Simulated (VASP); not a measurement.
Here is a VASP 6.6.1 calculation.

File INCAR:

```
  ALGO = Normal
  EDIFF = 1E-7
  EDIFFG = -0.08
  ENCUT = 500
  GGA = PE
  GGA_COMPAT = False
  IBRION = 2
  ISIF = 3
  ISMEAR = 0
  LASPH = True
  LCHARG = False
  LMAXMIX = 6
  LREAL = False
  LWAVE = False
  NELM = 200
  NELMIN = 4
  NSW = 36
  PREC = Accurate
  SIGMA = 0.2
```

The input KPOINTS:

```
k-points
0
Gamma
  4 4 3
```

Contents of POSCAR:

```
SmTa3Cl2
1.0
    2.7366406000     -3.7526127200      0.0000000000
    2.7366406000      3.7526127200      0.0000000000
   -1.3102653700      0.0000000000      6.3618240000
Sm Ta Cl
1 3 2
Direct
    0.0000000000      0.0000000000      0.5000000000
    0.4493930100      0.4493930100      0.7274879200
    0.5506069900      0.5506069900      0.2725120800
    0.0000000000      0.0000000000      0.0000000000
    0.0000000000      0.5000000000      0.0000000000
    0.5000000000      0.0000000000      0.0000000000
```

Potentials or basis: VASP PAW PBE potentials, release 64 (Sm_3, Ta_pv, Cl), 4f in core.

The run is started by

```bash
$ cat potpaw_PBE.64/Sm_3/POTCAR potpaw_PBE.64/Ta_pv/POTCAR potpaw_PBE.64/Cl/POTCAR > POTCAR
$ mpirun -np 1 vasp_std > vasp.out
```

(1) What does it give for the relaxed cell?

(2) Estimate the relaxed volume.

## Answers

(1) a = 4.727 Å, b = 4.727 Å, c = 5.901 Å, α = 90.47°, β = 90.47°, γ = 91.19°.

(2) 21.97 Å³/atom.

Caveat: the k points lie up to 0.35 Å⁻¹ apart in the final cell, too coarse for converged energies and pressures of a metal; the run has no spin polarisation.

Timing: the PBE cell relaxation behind this (6 atoms in its input) needed 16 min of wall time on one MPI rank of Intel Xeon Platinum 8488C (Sapphire Rapids). The host was shared with other jobs.
